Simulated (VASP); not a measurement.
Wanted: the native input for a VASP 6.6.1 run.

| Item | Value |
| --- | --- |
| Task | single point |
| Functional | PBEsol |
| Potentials or basis | VASP PAW PBE potentials, release 64 (Mg, Se) |
| Cutoff | 600 eV |
| k mesh | 8 × 8 × 8 |
| Occupations | gaussian, width 0.02 eV |
| Spin | no spin polarisation |
| Dipole correction | no |
| Further INCAR settings | ALGO = Normal; EDIFF = 1e-06; NBANDS = 11 |

The structure of MgSe lies in POSCAR:

```
MgSe
1.0
    0.0000000000      2.9684320688      2.9684320688
    2.9684320688      0.0000000000      2.9684320688
    2.9684320688      2.9684320688      0.0000000000
Mg Se
1 1
Direct
    0.0000000000      0.0000000000      0.0000000000
    0.2500000000      0.2500000000      0.2500000000
```

The input as run:

INCAR

```
SYSTEM = MgSe
  PREC = Accurate
  ENCUT = 600
  EDIFF = 1E-6
  ISMEAR = 0
  SIGMA = 0.02
  LREAL = .False.
  LASPH = .True.
  NELM = 120
  ALGO = Normal
  ISIF = 2
  LWAVE = .False.
  LCHARG = .False.
  GGA = PS
  NBANDS = 11
  GGA_COMPAT = .False.
```

KPOINTS

```
Automatic mesh
0
Gamma
  8 8 8
  0 0 0
```

Potentials or basis: VASP PAW PBE potentials, release 64 (Mg, Se).

Run with:

```sh
$ cat potpaw_PBE.64/Mg/POTCAR potpaw_PBE.64/Se/POTCAR > POTCAR
$ mpirun -np 1 vasp_std > vasp.out
```

It gave:

```
Pressure               : 0.0 GPa
Band gap on the k mesh : 2.52 eV
```

Caveat: the PAW data sets were made with another functional, which shifts forces and pressure a little.

Run time: 36 s on 1 thread of Intel Xeon 8259CL, on a shared host, peak memory 0.21 GiB.
